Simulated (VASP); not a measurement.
# K2S (Fm-3m) in VASP: notebook

K2S is run at these levels: HSE06, PBE-based global hybrid with 5 % exact exchange, PBE-based screened hybrid with 5 % exact exchange; tasks: single point.

Everything below comes from runs of VASP 6.6.1. Logs are shortened: lines on timing, memory, paths and dates and some standing lists are left out, and cuts for length are marked.

## (1) The cell of the first run

Symmetry: Fm-3m, No. 225, cubic system. The conventional cell has a = 7.405 Å, b = 7.405 Å, c = 7.405 Å, α = 90.00°, β = 90.00°, γ = 90.00°. Within 4.2 Å of K (site symmetry -43m) lie 4 S at 3.21 Å and 6 K at 3.70 Å. Within 4.2 Å of S (site symmetry m-3m) lie 8 K at 3.21 Å.

## (2) Single point, HSE06

The input, POSCAR:

```
K2S
1.0
    0.0000000000      3.7027186978      3.7027186978
    3.7027186978      0.0000000000      3.7027186978
    3.7027186978      3.7027186978      0.0000000000
K S
2 1
Direct
    0.2500000000      0.2500000000      0.2500000000
    0.7500000000      0.7500000000      0.7500000000
    0.0000000000      0.0000000000      0.0000000000
```

The input, INCAR.step1:

```
SYSTEM = K2S
  ALGO = Normal
  EDIFF = 1E-5
  ENCUT = 400
  GGA = PE
  GGA_COMPAT = .False.
  ISIF = 2
  ISMEAR = 0
  LASPH = .True.
  LREAL = .False.
  LWAVE = .True.
  NBANDS = 19
  NELM = 120
  PREC = Accurate
  SIGMA = 0.01
```

The input, INCAR.step2:

```
SYSTEM = K2S
  ALGO = Normal
  EDIFF = 1E-6
  ENCUT = 400
  GGA = PE
  GGA_COMPAT = .False.
  HFSCREEN = 0.2079
  ISIF = 2
  ISMEAR = 0
  ISTART = 1
  LASPH = .True.
  LCHARG = .True.
  LELF = .True.
  LHFCALC = .True.
  LREAL = .False.
  LVHAR = .True.
  LWAVE = .False.
  NBANDS = 19
  NELM = 120
  PREC = Accurate
  PRECFOCK = Normal
  SIGMA = 0.01
```

The input, KPOINTS:

```
k-points
0
Gamma
  4 4 4
  0 0 0
```

Potentials or basis: VASP PAW PBE potentials, release 64 (K_sv, S).

On the command line:

```bash
> cat potpaw_PBE.64/K_sv/POTCAR potpaw_PBE.64/S/POTCAR > POTCAR
> cp INCAR.step1 INCAR
> mpirun -np 1 vasp_std > vasp.out
> cp INCAR.step2 INCAR
> mpirun -np 1 vasp_std > vasp.out
```

OUTCAR:

```text
SYSTEM = K2S
   EDIFF = 1E-6
   ENCUT = 400
   GGA = PE
   HFSCREEN = 0.2079
   ISIF = 2
   ISMEAR = 0
   ISTART = 1
   LASPH = .True.
   LHFCALC = .True.
   LREAL = .False.
   NELM = 120
   PREC = Accurate
   PRECFOCK = Normal

 ion  position               nearest neighbor table
   1  0.250  0.250  0.250-   3 3.21   3 3.21   3 3.21   3 3.21   2 3.70   2 3.70   2 3.70   2 3.70
                             2 3.70   2 3.70
   2  0.750  0.750  0.750-   3 3.21   3 3.21   3 3.21   3 3.21   1 3.70   1 3.70   1 3.70   1 3.70
                             1 3.70   1 3.70
   3  0.000  0.000  0.000-   2 3.21   2 3.21   2 3.21   1 3.21   2 3.21   1 3.21   1 3.21   1 3.21

  LATTYP: Found a face centered cubic cell.
 ALAT       =     7.4054373956

  Lattice vectors:

 A1 = (   0.0000000000,   3.7027186978,   3.7027186978)
 A2 = (   3.7027186978,   0.0000000000,   3.7027186978)
 A3 = (   3.7027186978,   3.7027186978,   0.0000000000)

Analysis of symmetry for initial positions (statically):
=====================================================================
 Subroutine PRICEL returns:
 Original cell was already a primitive cell.

 Routine SETGRP: Setting up the symmetry group for a
 face centered cubic supercell.

 Subroutine GETGRP returns: Found 48 space group operations
 (whereof 48 operations were pure point group operations)
 out of a pool of 48 trial point group operations.

The static configuration has the point symmetry O_h .

Analysis of symmetry for dynamics (positions and initial velocities):
=====================================================================
 Subroutine PRICEL returns:
 Original cell was already a primitive cell.

 Routine SETGRP: Setting up the symmetry group for a
 face centered cubic supercell.

 Subroutine GETGRP returns: Found 48 space group operations
 (whereof 48 operations were pure point group operations)
 out of a pool of 48 trial point group operations.

The dynamic configuration has the point symmetry O_h .

 Subroutine INISYM returns: Found 48 space group operations
 (whereof 48 operations are pure point group operations),
 and found     1 'primitive' translations

----------------------------------------------------------------------------------------

                                     Primitive cell

  volume of cell :     101.5295

  direct lattice vectors                    reciprocal lattice vectors
     0.000000000  3.702718698  3.702718698    -0.135035913  0.135035913  0.135035913
     3.702718698  0.000000000  3.702718698     0.135035913 -0.135035913  0.135035913
     3.702718698  3.702718698  0.000000000     0.135035913  0.135035913 -0.135035913
[... 80 lines left out ...]
   NELECT =      24.0000    total number of electrons
   NUPDOWN=      -1.0000    fix difference up-down
   EMIN   =  10.00;   EMAX   =-10.00  energy-range for DOS
   EFERMI =   0.00;   METHOD = LEGACY
   ISMEAR =     0;   SIGMA  =   0.01  broadening in eV -4-tet -1-fermi 0-gaus
   EFERMI_NEDOS =   21; number of points for ismear=-14 and -15
   IALGO  =     38    algorithm
   IMIX   =      1    mixing-type and parameters
     AMIX     =   0.40;   BMIX     =  1.00
     AMIX_MAG =   1.60;   BMIX_MAG =  1.00
  volume/ion in A,a.u.               =      33.84       228.38
  Fermi-wavevector in a.u.,A,eV,Ry     =   1.012235  1.912846 13.940787  1.024619
  Thomas-Fermi vector in A             =   2.145332
   LORBIT       =      0    0 simple, 1 ext, 2 COOP (PROOUT), +10 PAW based schemes
   GGA     = PE    functional components
   LHFCALC =     T    Hartree Fock is set to
   PRECFOCK=normal    Normal, Fast or Accurate (Low or Medium for compatibility)
   ENCUT4O =  -1.0   cutoff for four orbital integrals eV
   NKREDX  =     1    reduce k-point grid by
   NKREDY  =     1    reduce k-point grid by
   NKREDZ  =     1    reduce k-point grid by
   AEXX    =    0.2500 exact exchange contribution
   HFSCREEN=    0.2079 screening length (either q_TF or 0.3 A-1)
   HFSCREENC=   0.2079 screening length for correlation (either q_TF or 0.3 A-1)
   ENCUTFOCK=  -1.0 apply spherical cutoff to Coloumb kernel
   IVDW    =     0    specifies the selected vdW correction
   LEPSILON=     F    determine dielectric tensor
   LRPA    =     F    only Hartree local field effects (RPA)
 non-spin polarized calculation
 Gauss-broadening in eV      SIGMA  =   0.01
  energy-cutoff  :      400.00
  volume of cell :      101.53
 maximum number of plane-waves:      1859
 NGX is ok and might be reduce to    36

 number of electron      23.9999996 magnetization

 Free energy of the ion-electron system (eV)
  ---------------------------------------------------
  ext. energy  EPLUGINS =         0.00000000
  ---------------------------------------------------
  free energy    TOTEN  =       -10.84553753 eV

  energy without entropy =      -10.84553753  energy(sigma->0) =      -10.84553753

 E-fermi :  -0.9805     XC(G=0):  -6.1550

 val. band max:       -1.0424986959   @ k =   0.5000   0.5000   0.0000
 cond. band min:       2.2628414707   @ k =   0.0000   0.0000   0.0000
 fundamental gap:      3.3053401665
 Fermi energy:        -0.9805177571

 k-point     1 :       0.0000    0.0000    0.0000
  band No.  band energies     occupation
      1     -32.6185      2.00000
      2     -32.5336      2.00000
      3     -14.8551      2.00000
      4     -14.8551      2.00000
      5     -14.8551      2.00000
      6     -14.6137      2.00000
[... 153 lines left out ...]
      6     -14.7523      2.00000
[... 11 lines left out ...]
     18       7.5862      0.00000
     19       8.1306      0.00000

------------------------ aborting loop because EDIFF is reached ----------------------------------------

  FORCE on cell =-STRESS in cart. coord.  units (eV):
  Direction    XX          YY          ZZ          XY          YZ          ZX
  --------------------------------------------------------------------------------------
  -------------------------------------------------------------------------------------
  Total        0.1282240      0.1282240      0.1282240     -0.0000000     -0.0000000      0.0000000
  in kB        2.0234282      2.0234282      2.0234282     -0.0000000     -0.0000000      0.0000000
  external PRESSURE =       2.0234282 kB  Pullay stress =       0.0000000 kB

 VOLUME and BASIS-vectors are now :
 -----------------------------------------------------------------------------
  energy-cutoff  :      400.00
  volume of cell :      101.53
      direct lattice vectors                 reciprocal lattice vectors
     0.000000000  3.702718698  3.702718698    -0.135035913  0.135035913  0.135035913
     3.702718698  0.000000000  3.702718698     0.135035913 -0.135035913  0.135035913
     3.702718698  3.702718698  0.000000000     0.135035913  0.135035913 -0.135035913

 POSITION                                       TOTAL-FORCE (eV/Angst)
 -----------------------------------------------------------------------------------
      1.85136      1.85136      1.85136        -0.000000     -0.000000     -0.000000
      5.55408      5.55408      5.55408         0.000000      0.000000      0.000000
      0.00000      0.00000      0.00000         0.000000     -0.000000      0.000000
 -----------------------------------------------------------------------------------
    total drift:                                0.000001      0.000002      0.000001

  FREE ENERGIE OF THE ION-ELECTRON SYSTEM (eV)
  ---------------------------------------------------
  free  energy   TOTEN  =       -10.8455375263 eV

  energy  without entropy=      -10.8455375263  energy(sigma->0) =      -10.84553753
```

OUTCAR.step1:

```text
SYSTEM = K2S
   EDIFF = 1E-5
   ENCUT = 400
   GGA = PE
   ISIF = 2
   ISMEAR = 0
[... 385 lines left out ...]
      1.85136      1.85136      1.85136        -0.000000     -0.000000     -0.000000
      5.55408      5.55408      5.55408         0.000000      0.000000     -0.000000
      0.00000      0.00000      0.00000         0.000000      0.000000      0.000000
 -----------------------------------------------------------------------------------
    total drift:                                0.000000      0.000000      0.000000

  FREE ENERGIE OF THE ION-ELECTRON SYSTEM (eV)
  ---------------------------------------------------
  free  energy   TOTEN  =        -9.4163504286 eV

  energy  without entropy=       -9.4163504286  energy(sigma->0) =       -9.41635043
```

OSZICAR.step1:

```text
N       E                     dE             d eps       ncg     rms          rms(c)
DAV:   1     0.136380691340E+03    0.13638E+03   -0.96021E+03   304   0.902E+02
DAV:   2     0.598987765706E+00   -0.13578E+03   -0.13315E+03   347   0.275E+02
DAV:   3    -0.105762695315E+02   -0.11175E+02   -0.11141E+02   541   0.596E+01
DAV:   4    -0.108482550721E+02   -0.27199E+00   -0.27186E+00   440   0.871E+00
DAV:   5    -0.108603838817E+02   -0.12129E-01   -0.12128E-01   472   0.125E+00    0.529E+00
DAV:   6    -0.948172319561E+01    0.13787E+01   -0.36867E+00   406   0.729E+00    0.481E+00
DAV:   7    -0.939874926863E+01    0.82974E-01   -0.96316E-01   397   0.310E+00    0.351E+00
DAV:   8    -0.942752827493E+01   -0.28779E-01   -0.27523E-01   334   0.201E+00    0.110E+00
DAV:   9    -0.941052673743E+01    0.17002E-01   -0.93174E-02   346   0.872E-01    0.575E-01
DAV:  10    -0.941694961397E+01   -0.64229E-02   -0.12105E-02   334   0.399E-01    0.177E-01
DAV:  11    -0.941606674128E+01    0.88287E-03   -0.67139E-03   348   0.249E-01    0.115E-01
DAV:  12    -0.941635773245E+01   -0.29099E-03   -0.23900E-03   343   0.140E-01    0.117E-01
DAV:  13    -0.941634772840E+01    0.10004E-04   -0.95353E-04   353   0.975E-02    0.288E-02
DAV:  14    -0.941635042857E+01   -0.27002E-05   -0.32356E-05   276   0.264E-02
   1 F= -.94163504E+01 E0= -.94163504E+01  d E =-.999387E-56
```

It took 19 min on 1 thread of Oxide Virtual Turin-like, shared host; peak memory 0.29 GiB.

Results:

```yaml
Free_energy: -10.8455 eV
Pressure: 0.2 GPa
Band_gap_on_the_k_mesh: 3.31 eV (least direct gap 3.49 eV)
```

Levels at points of the mesh, in eV from the valence-band top:
```csv
k point,band 8,band 9,band 10,band 11,band 12,band 13,band 14,band 15,band 16,band 17
"(0.00, 0.00, 0.00)",-13.57,-10.61,-0.18,-0.18,-0.18,3.31,6.70,6.70,8.76,8.76
"(0.50, 0.00, 0.00)",-13.69,-10.38,-0.64,-0.06,-0.06,5.72,6.07,6.95,6.95,8.97
"(0.50, 0.50, 0.00)",-13.50,-10.32,-0.76,0.00,0.00,4.44,6.45,7.81,8.00,8.85
```

Caveat: the PAW data sets were made with another functional, which shifts forces and pressure a little. A k mesh can miss the band edges.

(Continued in part 2 of 2.)
